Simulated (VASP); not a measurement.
# Ga3W2F (P4/mmm) in VASP: further runs

The runs below take Ga3W2F through single point, with PBE.

Program: VASP 6.6.1. These are calculated values, not measurements. Logs are shortened: lines on timing, memory, paths and dates and some standing lists are left out, and cuts for length are marked.

## (1) The cell of the first run

The structure is tetragonal, space group P4/mmm (No. 123). Conventional cell: a = 3.909 Å, b = 3.909 Å, c = 6.422 Å, α = 90.00°, β = 90.00°, γ = 90.00°. Within 2.6 Å of Ga (site symmetry mmm) lie 2 Ga at 1.95 Å. Ga (site symmetry 4/mmm) has 4 Ga at 1.95 Å and 2 W at 2.19 Å within 2.6 Å. Within 2.7 Å of W (site symmetry 4mm) lie 1 W at 2.04 Å and 1 Ga at 2.19 Å. Within 4.0 Å of F (site symmetry 4/mmm) lie 8 W at 2.95 Å and 8 Ga at 3.76 Å and 4 F at 3.91 Å.

The cell was generated, and may not be a known phase.

## (2) Single point, PBE

INCAR

```
PREC     = Accurate       # precision mode
ENCUT    = 600            # plane-wave cutoff, eV
EDIFF    = 1E-6           # SCF threshold, eV
ISMEAR   = 0              # smearing method
SIGMA    = 0.1            # smearing width, eV
LREAL    = False          # projectors in reciprocal space
LASPH    = True           # aspherical terms in the spheres
NELM     = 120            # most SCF steps
ALGO     = Normal         # electronic algorithm
ISIF     = 2              # what is computed and relaxed
LWAVE    = False          # write WAVECAR
LCHARG   = False          # write CHGCAR
GGA      = PE             # functional
NBANDS   = 46             # bands
GGA_COMPAT= False
```

KPOINTS

```
Automatic mesh
0
Gamma
  4 4 4
```

POSCAR

```
Ga3W2F
1.0
    3.9093282400      0.0000000000      0.0000000000
    0.0000000000      3.9093282400      0.0000000000
    0.0000000000      0.0000000000      6.4224243200
Ga W F
3 2 1
Direct
    0.5000000000      0.0000000000      0.0000000000
    0.0000000000      0.5000000000      0.0000000000
    0.5000000000      0.5000000000      0.0000000000
    0.5000000000      0.5000000000      0.6586967500
    0.5000000000      0.5000000000      0.3413032500
    0.0000000000      0.0000000000      0.5000000000
```

Potentials or basis: VASP PAW PBE potentials, release 64 (Ga_d, W_sv, F).

Command:

```sh
cat potpaw_PBE.64/Ga_d/POTCAR potpaw_PBE.64/W_sv/POTCAR potpaw_PBE.64/F/POTCAR > POTCAR
mpirun -np 1 vasp_std > vasp.out
```

OUTCAR:

```text
PREC = Accurate
   ENCUT = 600
   EDIFF = 1E-6
   ISMEAR = 0
   LREAL = False
   LASPH = True
   NELM = 120
   ISIF = 2
   GGA = PE

 ion  position               nearest neighbor table
   1  0.500  0.000  0.000-   3 1.95   3 1.95   2 2.76   2 2.76   2 2.76   2 2.76   4 2.94   5 2.94
                             4 2.94   5 2.94
   2  0.000  0.500  0.000-   3 1.95   3 1.95   1 2.76   1 2.76   1 2.76   1 2.76   4 2.94   4 2.94
                             5 2.94   5 2.94
   3  0.500  0.500  0.000-   1 1.95   2 1.95   1 1.95   2 1.95   4 2.19   5 2.19
   4  0.500  0.500  0.659-   5 2.04   3 2.19   1 2.94   2 2.94   1 2.94   2 2.94
   5  0.500  0.500  0.341-   4 2.04   3 2.19   1 2.94   2 2.94   1 2.94   2 2.94
   6  0.000  0.000  0.500-

  LATTYP: Found a simple tetragonal cell.
 ALAT       =     3.9093282400
 C/A-ratio  =     1.6428460149

  Lattice vectors:

 A1 = (   3.9093282400,   0.0000000000,   0.0000000000)
 A2 = (   0.0000000000,   3.9093282400,   0.0000000000)
 A3 = (   0.0000000000,   0.0000000000,   6.4224243200)

Analysis of symmetry for initial positions (statically):
=====================================================================
 Subroutine PRICEL returns:
 Original cell was already a primitive cell.

 Routine SETGRP: Setting up the symmetry group for a
 simple tetragonal supercell.

 Subroutine GETGRP returns: Found 16 space group operations
 (whereof 16 operations were pure point group operations)
 out of a pool of 16 trial point group operations.

The static configuration has the point symmetry D_4h.

Analysis of symmetry for dynamics (positions and initial velocities):
=====================================================================
 Subroutine PRICEL returns:
 Original cell was already a primitive cell.

 Routine SETGRP: Setting up the symmetry group for a
 simple tetragonal supercell.

 Subroutine GETGRP returns: Found 16 space group operations
 (whereof 16 operations were pure point group operations)
 out of a pool of 16 trial point group operations.

The dynamic configuration has the point symmetry D_4h.

 Subroutine INISYM returns: Found 16 space group operations
 (whereof 16 operations are pure point group operations),
 and found     1 'primitive' translations

----------------------------------------------------------------------------------------

                                     Primitive cell

  volume of cell :      98.1529

  direct lattice vectors                    reciprocal lattice vectors
     3.909328240  0.000000000  0.000000000     0.255798423  0.000000000  0.000000000
     0.000000000  3.909328240  0.000000000     0.000000000  0.255798423  0.000000000
     0.000000000  0.000000000  6.422424320     0.000000000  0.000000000  0.155704443

  length of vectors
     3.909328240  3.909328240  6.422424320     0.255798423  0.255798423  0.155704443

  position of ions in fractional coordinates (direct lattice)
     0.500000000  0.000000000  0.000000000
     0.000000000  0.500000000  0.000000000
     0.500000000  0.500000000  0.000000000
     0.500000000  0.500000000  0.658696750
     0.500000000  0.500000000  0.341303250
     0.000000000  0.000000000  0.500000000

  ion indices of the primitive-cell ions
   primitive index   ion index
                 1           1
                 2           2
                 3           3
                 4           4
                 5           5
                 6           6

----------------------------------------------------------------------------------------

 KPOINTS: Automatic mesh

Automatic generation of k-mesh.
 Grid dimensions read from file:
 generate k-points for:    4    4    4

 Generating k-lattice:

  Cartesian coordinates                     Fractional coordinates (reciprocal lattice)
     0.063949606  0.000000000  0.000000000     0.250000000  0.000000000  0.000000000
     0.000000000  0.063949606  0.000000000     0.000000000  0.250000000  0.000000000
     0.000000000  0.000000000  0.038926111     0.000000000  0.000000000  0.250000000

  Length of vectors
     0.063949606  0.063949606  0.038926111

  Shift w.r.t. Gamma in fractional coordinates (k-lattice)
     0.000000000  0.000000000  0.000000000

 Subroutine IBZKPT returns following result:
 ===========================================

 Found     18 irreducible k-points:

 Following reciprocal coordinates:
            Coordinates               Weight
  0.000000  0.000000  0.000000      1.000000
  0.250000  0.000000  0.000000      4.000000
  0.500000  0.000000  0.000000      2.000000
  0.250000  0.250000  0.000000      4.000000
  0.500000  0.250000  0.000000      4.000000
  0.500000  0.500000  0.000000      1.000000
[... 10 lines left out ...]
  0.500000  0.250000  0.500000      4.000000
  0.500000  0.500000  0.500000      1.000000
   k-points           NKPTS =     18   k-points in BZ     NKDIM =     18   number of bands    NBANDS=     46
   number of dos      NEDOS =    301   number of ions     NIONS =      6
   total plane-waves  NPLWV =  55296
   dimension x,y,z NGX =    32 NGY =   32 NGZ =   54
   dimension x,y,z NGXF=    64 NGYF=   64 NGZF=  108
   ions per type =               3   2   1
   NGX,Y,Z   is equivalent  to a cutoff of  13.61, 13.61, 13.98 a.u.
   NGXF,Y,Z  is equivalent  to a cutoff of  27.22, 27.22, 27.96 a.u.
 SYSTEM =  unknown system
   PREC   = accura    normal or accurate (medium, high low for compatibility)
   ISTART =      0    job   : 0-new  1-cont  2-samecut
   ICHARG =      2    charge: 1-file 2-atom 10-const
   ISPIN  =      1    spin polarized calculation?
   LNONCOLLINEAR =      F non collinear calculations
   LSORBIT =      F    spin-orbit coupling
   LASPH  =      T    aspherical Exc in radial PAW
   ENCUT  =  600.0 eV  44.10 Ry    6.64 a.u.   7.81  7.81 12.83*2*pi/ulx,y,z
   NELM   =    120;   NELMIN=  2; NELMDL= -5     # of ELM steps
   EDIFF  = 0.1E-05   stopping-criterion for ELM
   LREAL  =      F    real-space projection
   EDIFFG = 0.1E-04   stopping-criterion for IOM
   NSW    =      0    number of steps for IOM
   IBRION =     -1    ionic relax: 0-MD 1-quasi-New 2-CG
   NFREE  =      0    steps in history (QN), initial steepest desc. (CG)
   ISIF   =      2    stress and relaxation
   ISYM   =      2    0-nonsym 1-usesym 2-fastsym
   POTIM  = 0.5000    time-step for ionic-motion
   TEBEG  =    0.0;   TEEND  =   0.0 temperature during run
   PSTRESS=    0.0 pullay stress
   NELECT =      74.0000    total number of electrons
   NUPDOWN=      -1.0000    fix difference up-down
   EMIN   =  10.00;   EMAX   =-10.00  energy-range for DOS
   EFERMI =   0.00;   METHOD = LEGACY
   ISMEAR =     0;   SIGMA  =   0.10  broadening in eV -4-tet -1-fermi 0-gaus
   EFERMI_NEDOS =   21; number of points for ismear=-14 and -15
   IALGO  =     38    algorithm
   IMIX   =      4    mixing-type and parameters
     AMIX     =   0.40;   BMIX     =  1.00
     AMIX_MAG =   1.60;   BMIX_MAG =  1.00
  volume/ion in A,a.u.               =      16.36       110.39
  Fermi-wavevector in a.u.,A,eV,Ry     =   1.489993  2.815679 30.206023  2.220080
  Thomas-Fermi vector in A             =   2.602831
   LORBIT       =      0    0 simple, 1 ext, 2 COOP (PROOUT), +10 PAW based schemes
   GGA     = PE    functional components
   LHFCALC =     F    Hartree Fock is set to
   AEXX    =    0.0000 exact exchange contribution
   IVDW    =     0    specifies the selected vdW correction
   LEPSILON=     F    determine dielectric tensor
   LRPA    =     F    only Hartree local field effects (RPA)
 non-spin polarized calculation
 Gauss-broadening in eV      SIGMA  =   0.10
  energy-cutoff  :      600.00
  volume of cell :       98.15
 maximum number of plane-waves:      3296
 NGX is ok and might be reduce to    32

 number of electron      73.9999988 magnetization

 Free energy of the ion-electron system (eV)
  ---------------------------------------------------
  ext. energy  EPLUGINS =         0.00000000
  ---------------------------------------------------
  free energy    TOTEN  =       -19.40525315 eV

  energy without entropy =      -19.36387262  energy(sigma->0) =      -19.38456289

 E-fermi :   6.8660     XC(G=0): -11.4379

 val. band max:        6.8366478995   @ k =   0.5000   0.0000   0.0000
 cond. band min:       6.8833892700   @ k =   0.5000   0.2500   0.2500
 fundamental gap:      0.0467413705
 Fermi energy:         6.8659953846

 k-point     1 :       0.0000    0.0000    0.0000
  band No.  band energies     occupation
      1     -67.5846      2.00000
      2     -66.8740      2.00000
      3     -33.9628      2.00000
      4     -31.7721      2.00000
      5     -31.7721      2.00000
      6     -31.1359      2.00000
[... 38 lines left out ...]
     45      13.1707      0.00000
     46      13.1716      0.00000

 k-point     2 :       0.2500    0.0000    0.0000
  band No.  band energies     occupation
      1     -67.5844      2.00000
      2     -66.8738      2.00000
      3     -33.9619      2.00000
      4     -31.7821      2.00000
      5     -31.7713      2.00000
      6     -31.1435      2.00000
[... 38 lines left out ...]
     45      11.1783      0.00000
     46      12.4481      0.00000

 k-point     3 :       0.5000    0.0000    0.0000
  band No.  band energies     occupation
      1     -67.5843      2.00000
      2     -66.8737      2.00000
      3     -33.9609      2.00000
      4     -31.7922      2.00000
      5     -31.7706      2.00000
      6     -31.1512      2.00000
[... 38 lines left out ...]
     45       9.5948      0.00000
     46      10.1747      0.00000

 k-point     4 :       0.2500    0.2500    0.0000
  band No.  band energies     occupation
      1     -67.5843      2.00000
      2     -66.8737      2.00000
      3     -33.9609      2.00000
      4     -31.7814      2.00000
      5     -31.7811      2.00000
      6     -31.1430      2.00000
[... 626 lines left out ...]
     45      11.1859      0.00000
     46      11.8100      0.00000

 k-point    17 :       0.5000    0.2500    0.5000
  band No.  band energies     occupation
      1     -67.5844      2.00000
      2     -66.8732      2.00000
      3     -33.9414      2.00000
      4     -31.7914      2.00000
      5     -31.7808      2.00000
      6     -31.1502      2.00000
[... 38 lines left out ...]
     45      12.1161      0.00000
     46      12.9956      0.00000

 k-point    18 :       0.5000    0.5000    0.5000
  band No.  band energies     occupation
      1     -67.5843      2.00000
      2     -66.8731      2.00000
      3     -33.9407      2.00000
      4     -31.7903      2.00000
      5     -31.7903      2.00000
      6     -31.1496      2.00000
[... 38 lines left out ...]
     45      12.4204      0.00000
     46      13.0042      0.00000

------------------------ aborting loop because EDIFF is reached ----------------------------------------

  FORCE on cell =-STRESS in cart. coord.  units (eV):
  Direction    XX          YY          ZZ          XY          YZ          ZX
  --------------------------------------------------------------------------------------
  -------------------------------------------------------------------------------------
  Total       32.8361257     32.8361257     41.7868529      0.0000000      0.0000000      0.0000000
  in kB      535.9931305    535.9931305    682.0983173      0.0000000      0.0000000      0.0000000
  external PRESSURE =     584.6948594 kB  Pullay stress =       0.0000000 kB

 VOLUME and BASIS-vectors are now :
 -----------------------------------------------------------------------------
  energy-cutoff  :      600.00
  volume of cell :       98.15
      direct lattice vectors                 reciprocal lattice vectors
     3.909328240  0.000000000  0.000000000     0.255798423  0.000000000  0.000000000
     0.000000000  3.909328240  0.000000000     0.000000000  0.255798423  0.000000000
     0.000000000  0.000000000  6.422424320     0.000000000  0.000000000  0.155704443

 POSITION                                       TOTAL-FORCE (eV/Angst)
 -----------------------------------------------------------------------------------
      1.95466      0.00000      0.00000         0.000000     -0.000000      0.000000
      0.00000      1.95466      0.00000         0.000000     -0.000000      0.000000
      1.95466      1.95466      0.00000         0.000000     -0.000000      0.000000
      1.95466      1.95466      4.23043        -0.000000      0.000000      0.278650
      1.95466      1.95466      2.19199         0.000000      0.000000     -0.278650
      0.00000      0.00000      3.21121         0.000000     -0.000000      0.000000
 -----------------------------------------------------------------------------------
    total drift:                                0.000000     -0.000000     -0.000000

  FREE ENERGIE OF THE ION-ELECTRON SYSTEM (eV)
  ---------------------------------------------------
  free  energy   TOTEN  =       -19.4052531510 eV

  energy  without entropy=      -19.3638726214  energy(sigma->0) =      -19.38456289
```

Run time: 2.1 min. Hardware: 1 thread of Oxide Virtual Turin-like, shared host; peak memory 0.23 GiB.

Results:

* Free energy: -19.4053 eV
* Pressure: 58.5 GPa
* Largest force: 0.279 eV/Å
* Band gap on the k mesh: zero (bands 37 and 38 overlap by 0.70 eV)

Forces in eV/Å, atoms in the order of the input:
```
Ga   0.000  0.000  0.000
Ga   0.000  0.000  0.000
Ga   0.000  0.000  0.000
W    0.000  0.000  0.279
W    0.000  0.000 -0.279
F    0.000  0.000  0.000
```

Caveat: the k points lie up to 0.40 Å⁻¹ apart, too coarse for converged energies and pressures of a metal; atoms lie so close that the PAW spheres overlap strongly, which falsifies energies and pressures; spin-orbit coupling is left out, which moves the levels of the heavy elements.

[end of part 1 of 2]

The gap in the log of VASP goes by the Fermi energy; the results here count the filled bands.